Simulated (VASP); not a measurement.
# InAs3 (Fm-3m) in VASP: notebook

InAs3 is run at these levels: PBE; tasks: single point, relaxation of cell and atoms.

Everything below comes from runs of VASP 6.6.1. Logs are shortened: lines on timing, memory, paths and dates and some standing lists are left out, and cuts for length are marked.

**1. The cell of the first run**

Symmetry: Fm-3m, No. 225, cubic system. Conventional cell: a = 6.898 Å, b = 6.898 Å, c = 6.898 Å, α = 90.00°, β = 90.00°, γ = 90.00°. Within 3.9 Å of In (site symmetry m-3m) lie 14 As at 2.99 to 3.45 Å. As (site symmetry m-3m) has 8 As at 2.99 Å and 6 In at 3.45 Å within 3.9 Å. As (site symmetry -43m) has 4 In at 2.99 Å and 10 As at 2.99 to 3.45 Å within 3.9 Å.

**2. Single point, PBE**

Input file INCAR:

```
SYSTEM = InAs3
PREC = Accurate
ENCUT = 500
EDIFF = 1E-6
ISMEAR = 0
SIGMA = 0.1
LREAL = .False.
LASPH = .True.
NELM = 120
ALGO = Normal
ISIF = 2
LWAVE = .False.
LCHARG = .False.
GGA = PE
NBANDS = 22
GGA_COMPAT = .False.
```

Input file KPOINTS:

```
regular mesh
0
Gamma
  4 4 4
  0 0 0
```

Input file POSCAR:

```
InAs3
1.0
    0.0000000000      3.4491891562      3.4491891562
    3.4491891562      0.0000000000      3.4491891562
    3.4491891562      3.4491891562      0.0000000000
In As
1 3
Direct
    0.0000000000      0.0000000000      0.0000000000
    0.5000000000      0.5000000000      0.5000000000
    0.2500000000      0.2500000000      0.2500000000
    0.7500000000      0.7500000000      0.7500000000
```

Potentials or basis: VASP PAW PBE potentials, release 64 (In_d, As).

The run is started by

```bash
$ cat potpaw_PBE.64/In_d/POTCAR potpaw_PBE.64/As/POTCAR > POTCAR
$ mpirun -np 1 vasp_std > vasp.out
```

OUTCAR:

```text
SYSTEM = InAs3
   PREC = Accurate
   ENCUT = 500
   EDIFF = 1E-6
   ISMEAR = 0
   LREAL = .False.
   LASPH = .True.
   NELM = 120
   ISIF = 2
   GGA = PE

 ion  position               nearest neighbor table
   1  0.000  0.000  0.000-   4 2.99   4 2.99   4 2.99   3 2.99   4 2.99   3 2.99   3 2.99   3 2.99
                             2 3.45   2 3.45   2 3.45   2 3.45   2 3.45   2 3.45
   2  0.500  0.500  0.500-   1 3.45   1 3.45   1 3.45   1 3.45   1 3.45   1 3.45
   3  0.250  0.250  0.250-   1 2.99   1 2.99   1 2.99   1 2.99
   4  0.750  0.750  0.750-   1 2.99   1 2.99   1 2.99   1 2.99

  LATTYP: Found a face centered cubic cell.
 ALAT       =     6.8983783124

  Lattice vectors:

 A1 = (   0.0000000000,   3.4491891562,   3.4491891562)
 A2 = (   3.4491891562,   0.0000000000,   3.4491891562)
 A3 = (   3.4491891562,   3.4491891562,   0.0000000000)

Analysis of symmetry for initial positions (statically):
=====================================================================
 Subroutine PRICEL returns:
 Original cell was already a primitive cell.

 Routine SETGRP: Setting up the symmetry group for a
 face centered cubic supercell.

 Subroutine GETGRP returns: Found 48 space group operations
 (whereof 48 operations were pure point group operations)
 out of a pool of 48 trial point group operations.

The static configuration has the point symmetry O_h .

Analysis of symmetry for dynamics (positions and initial velocities):
=====================================================================
 Subroutine PRICEL returns:
 Original cell was already a primitive cell.

 Routine SETGRP: Setting up the symmetry group for a
 face centered cubic supercell.

 Subroutine GETGRP returns: Found 48 space group operations
 (whereof 48 operations were pure point group operations)
 out of a pool of 48 trial point group operations.

The dynamic configuration has the point symmetry O_h .

 Subroutine INISYM returns: Found 48 space group operations
 (whereof 48 operations are pure point group operations),
 and found     1 'primitive' translations

----------------------------------------------------------------------------------------

                                     Primitive cell

  volume of cell :      82.0694

  direct lattice vectors                    reciprocal lattice vectors
     0.000000000  3.449189156  3.449189156    -0.144961606  0.144961606  0.144961606
     3.449189156  0.000000000  3.449189156     0.144961606 -0.144961606  0.144961606
     3.449189156  3.449189156  0.000000000     0.144961606  0.144961606 -0.144961606

  length of vectors
     4.877890084  4.877890084  4.877890084     0.251080867  0.251080867  0.251080867

  position of ions in fractional coordinates (direct lattice)
     0.000000000  0.000000000  0.000000000
     0.500000000  0.500000000  0.500000000
     0.250000000  0.250000000  0.250000000
     0.750000000  0.750000000  0.750000000

  ion indices of the primitive-cell ions
   primitive index   ion index
                 1           1
                 2           2
                 3           3
                 4           4

----------------------------------------------------------------------------------------

 KPOINTS: regular mesh

Automatic generation of k-mesh.
 Grid dimensions read from file:
 generate k-points for:    4    4    4

 Generating k-lattice:

  Cartesian coordinates                     Fractional coordinates (reciprocal lattice)
    -0.036240402  0.036240402  0.036240402     0.250000000  0.000000000  0.000000000
     0.036240402 -0.036240402  0.036240402     0.000000000  0.250000000  0.000000000
     0.036240402  0.036240402 -0.036240402     0.000000000  0.000000000  0.250000000

  Length of vectors
     0.062770217  0.062770217  0.062770217

  Shift w.r.t. Gamma in fractional coordinates (k-lattice)
     0.000000000  0.000000000  0.000000000

 Subroutine IBZKPT returns following result:
 ===========================================

 Found      8 irreducible k-points:

 Following reciprocal coordinates:
            Coordinates               Weight
  0.000000  0.000000  0.000000      1.000000
  0.250000  0.000000  0.000000      8.000000
  0.500000  0.000000  0.000000      4.000000
  0.250000  0.250000  0.000000      6.000000
  0.500000  0.250000  0.000000     24.000000
 -0.250000  0.250000  0.000000     12.000000
  0.500000  0.500000  0.000000      3.000000
 -0.250000  0.500000  0.250000      6.000000
   k-points           NKPTS =      8   k-points in BZ     NKDIM =      8   number of bands    NBANDS=     22
   number of dos      NEDOS =    301   number of ions     NIONS =      4
   total plane-waves  NPLWV =  46656
   dimension x,y,z NGX =    36 NGY =   36 NGZ =   36
   dimension x,y,z NGXF=    72 NGYF=   72 NGZF=   72
   ions per type =               1   3
   NGX,Y,Z   is equivalent  to a cutoff of  12.27, 12.27, 12.27 a.u.
   NGXF,Y,Z  is equivalent  to a cutoff of  24.54, 24.54, 24.54 a.u.
 SYSTEM =  InAs3
   PREC   = accura    normal or accurate (medium, high low for compatibility)
   ISTART =      0    job   : 0-new  1-cont  2-samecut
   ICHARG =      2    charge: 1-file 2-atom 10-const
   ISPIN  =      1    spin polarized calculation?
   LNONCOLLINEAR =      F non collinear calculations
   LSORBIT =      F    spin-orbit coupling
   LASPH  =      T    aspherical Exc in radial PAW
   ENCUT  =  500.0 eV  36.75 Ry    6.06 a.u.   8.89  8.89  8.89*2*pi/ulx,y,z
   NELM   =    120;   NELMIN=  2; NELMDL= -5     # of ELM steps
   EDIFF  = 0.1E-05   stopping-criterion for ELM
   LREAL  =      F    real-space projection
   EDIFFG = 0.1E-04   stopping-criterion for IOM
   NSW    =      0    number of steps for IOM
   IBRION =     -1    ionic relax: 0-MD 1-quasi-New 2-CG
   NFREE  =      0    steps in history (QN), initial steepest desc. (CG)
   ISIF   =      2    stress and relaxation
   ISYM   =      2    0-nonsym 1-usesym 2-fastsym
   POTIM  = 0.5000    time-step for ionic-motion
   TEBEG  =    0.0;   TEEND  =   0.0 temperature during run
   PSTRESS=    0.0 pullay stress
   NELECT =      28.0000    total number of electrons
   NUPDOWN=      -1.0000    fix difference up-down
   EMIN   =  10.00;   EMAX   =-10.00  energy-range for DOS
   EFERMI =   0.00;   METHOD = LEGACY
   ISMEAR =     0;   SIGMA  =   0.10  broadening in eV -4-tet -1-fermi 0-gaus
   EFERMI_NEDOS =   21; number of points for ismear=-14 and -15
   IALGO  =     38    algorithm
   IMIX   =      4    mixing-type and parameters
     AMIX     =   0.40;   BMIX     =  1.00
     AMIX_MAG =   1.60;   BMIX_MAG =  1.00
  volume/ion in A,a.u.               =      20.52       138.46
  Fermi-wavevector in a.u.,A,eV,Ry     =   1.143933  2.161719 17.804341  1.308582
  Thomas-Fermi vector in A             =   2.280626
   LORBIT       =      0    0 simple, 1 ext, 2 COOP (PROOUT), +10 PAW based schemes
   GGA     = PE    functional components
   LHFCALC =     F    Hartree Fock is set to
   AEXX    =    0.0000 exact exchange contribution
   IVDW    =     0    specifies the selected vdW correction
   LEPSILON=     F    determine dielectric tensor
   LRPA    =     F    only Hartree local field effects (RPA)
 non-spin polarized calculation
 Gauss-broadening in eV      SIGMA  =   0.10
  energy-cutoff  :      500.00
  volume of cell :       82.07
 maximum number of plane-waves:      2120
   NGX = 17   NGY = 17   NGZ = 17

 number of electron      27.9999998 magnetization

 Free energy of the ion-electron system (eV)
  ---------------------------------------------------
  ext. energy  EPLUGINS =         0.00000000
  ---------------------------------------------------
  free energy    TOTEN  =       -15.05561373 eV

  energy without entropy =      -15.01487879  energy(sigma->0) =      -15.03524626

 E-fermi :   6.8409     XC(G=0): -10.6943

 val. band max:        6.7909422952   @ k =   0.5000   0.2500   0.0000
 cond. band min:       6.8414625363   @ k =   0.5000   0.5000   0.0000
 fundamental gap:      0.0505202410
 Fermi energy:         6.8408963101

 k-point     1 :       0.0000    0.0000    0.0000
  band No.  band energies     occupation
      1      -7.7701      2.00000
      2      -7.7701      2.00000
      3      -7.7701      2.00000
      4      -7.7108      2.00000
      5      -7.7108      2.00000
      6      -7.1798      2.00000
[... 14 lines left out ...]
     21      14.3025      0.00000
     22      14.3025      0.00000

 k-point     2 :       0.2500    0.0000    0.0000
  band No.  band energies     occupation
      1      -7.8009      2.00000
      2      -7.7624      2.00000
      3      -7.7624      2.00000
      4      -7.7124      2.00000
      5      -7.7124      2.00000
      6      -6.6572      2.00000
[... 14 lines left out ...]
     21      12.6108      0.00000
     22      13.6365      0.00000

 k-point     3 :       0.5000    0.0000    0.0000
  band No.  band energies     occupation
      1      -7.8356      2.00000
      2      -7.7573      2.00000
      3      -7.7573      2.00000
      4      -7.7114      2.00000
      5      -7.7114      2.00000
      6      -5.5558      2.00000
[... 14 lines left out ...]
     21      13.9867      0.00000
     22      16.5987      0.00000

 k-point     4 :       0.2500    0.2500    0.0000
  band No.  band energies     occupation
      1      -7.8116      2.00000
      2      -7.7541      2.00000
      3      -7.7541      2.00000
      4      -7.7318      2.00000
      5      -7.7065      2.00000
      6      -6.4823      2.00000
[... 14 lines left out ...]
     21      12.4840      0.00000
     22      12.4840      0.00000

 k-point     5 :       0.5000    0.2500    0.0000
  band No.  band energies     occupation
      1      -7.8254      2.00000
      2      -7.7677      2.00000
      3      -7.7462      2.00000
      4      -7.7395      2.00000
      5      -7.7079      2.00000
      6      -5.3678      2.00000
[... 14 lines left out ...]
     21      13.3915      0.00000
     22      14.4004      0.00000

 k-point     6 :      -0.2500    0.2500    0.0000
  band No.  band energies     occupation
      1      -7.8017      2.00000
      2      -7.7852      2.00000
      3      -7.7522      2.00000
      4      -7.7234      2.00000
      5      -7.7161      2.00000
      6      -5.8159      2.00000
[... 14 lines left out ...]
     21      13.1100      0.00000
     22      15.0906      0.00000

 k-point     7 :       0.5000    0.5000    0.0000
  band No.  band energies     occupation
      1      -7.8545      2.00000
      2      -7.7617      2.00000
      3      -7.7370      2.00000
      4      -7.7370      2.00000
      5      -7.7023      2.00000
      6      -4.7378      2.00000
[... 14 lines left out ...]
     21      13.2608      0.00000
     22      13.4008      0.00000

 k-point     8 :      -0.2500    0.5000    0.2500
  band No.  band energies     occupation
      1      -7.8022      2.00000
      2      -7.8022      2.00000
      3      -7.7468      2.00000
      4      -7.7369      2.00000
      5      -7.7103      2.00000
      6      -4.3294      2.00000
[... 14 lines left out ...]
     21      12.0710      0.00000
     22      15.9940      0.00000

------------------------ aborting loop because EDIFF is reached ----------------------------------------

  FORCE on cell =-STRESS in cart. coord.  units (eV):
  Direction    XX          YY          ZZ          XY          YZ          ZX
  --------------------------------------------------------------------------------------
  -------------------------------------------------------------------------------------
  Total        0.0153029      0.0153029      0.0153029     -0.0000000      0.0000000     -0.0000000
  in kB        0.2987476      0.2987476      0.2987476     -0.0000000      0.0000000     -0.0000000
  external PRESSURE =       0.2987476 kB  Pullay stress =       0.0000000 kB

 VOLUME and BASIS-vectors are now :
 -----------------------------------------------------------------------------
  energy-cutoff  :      500.00
  volume of cell :       82.07
      direct lattice vectors                 reciprocal lattice vectors
     0.000000000  3.449189156  3.449189156    -0.144961606  0.144961606  0.144961606
     3.449189156  0.000000000  3.449189156     0.144961606 -0.144961606  0.144961606
     3.449189156  3.449189156  0.000000000     0.144961606  0.144961606 -0.144961606

 POSITION                                       TOTAL-FORCE (eV/Angst)
 -----------------------------------------------------------------------------------
      0.00000      0.00000      0.00000         0.000000      0.000000      0.000000
      3.44919      3.44919      3.44919         0.000000      0.000000      0.000000
      1.72459      1.72459      1.72459        -0.000000     -0.000000     -0.000000
      5.17378      5.17378      5.17378         0.000000      0.000000      0.000000
 -----------------------------------------------------------------------------------
    total drift:                               -0.000000      0.000000      0.000000

  FREE ENERGIE OF THE ION-ELECTRON SYSTEM (eV)
  ---------------------------------------------------
  free  energy   TOTEN  =       -15.0556137263 eV

  energy  without entropy=      -15.0148787855  energy(sigma->0) =      -15.03524626
```

Wall time 11 s (1 thread of AMD EPYC 9R45 (Zen 5), shared host); peak memory 0.17 GiB.

Results:

```
Free energy            : -15.0556 eV
Pressure               : 0.0 GPa
Band gap on the k mesh : zero (bands 14 and 15 overlap by 2.59 eV)
```

Caveat: the k points lie up to 0.39 Å⁻¹ apart, too coarse for converged energies and pressures of a metal; spin-orbit coupling is left out, which moves the levels of the heavy elements.

(Part 1 of 2 ends here.)

The gap in the log of VASP goes by the Fermi energy; the results here count the filled bands.